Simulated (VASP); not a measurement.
Input of a VASP 6.6.1 run:

The input INCAR:

```
ALGO = Normal
EDIFF = 1E-6
ENCUT = 600
GGA = CA
GGA_COMPAT = F
ISIF = 2
ISMEAR = -1
LASPH = T
LCHARG = T
LELF = T
LREAL = F
LVHAR = T
LWAVE = F
NBANDS = 36
NELM = 120
PREC = Accurate
SIGMA = 0.15
```

The input KPOINTS:

```
k-points
0
Gamma
  8 8 8
```

POSCAR

```
CoSi
1.0
    4.3526009688      0.0000000000      0.0000000000
    0.0000000000      4.3526009688      0.0000000000
    0.0000000000      0.0000000000      4.3526009688
Co Si
4 4
Direct
    0.8545747939      0.6454252061      0.3545747939
    0.6454252061      0.3545747939      0.8545747939
    0.3545747939      0.8545747939      0.6454252061
    0.1454252061      0.1454252061      0.1454252061
    0.1569456148      0.3430543852      0.6569456148
    0.3430543852      0.6569456148      0.1569456148
    0.6569456148      0.1569456148      0.3430543852
    0.8430543852      0.8430543852      0.8430543852
```

Potentials or basis: VASP PAW LDA potentials, release 64 (Co, Si).

Run with:

```bash
$ cat potpaw_LDA.64/Co/POTCAR potpaw_LDA.64/Si/POTCAR > POTCAR
$ mpirun -np 1 vasp_std > vasp.out
```

(1) Predict the band gap on the k mesh.

(2) Predict the largest force.

(3) Predict the pressure.

Results:

(1) zero (bands 26 and 27 overlap by 0.24 eV).

(2) 0.010 eV/Å.

(3) 0.3 GPa.

The LDA single point behind this (8 atoms in its input) took 4.4 min of wall time on one MPI rank of Intel Xeon 8259CL. The host was shared with other jobs, which can slow a run.
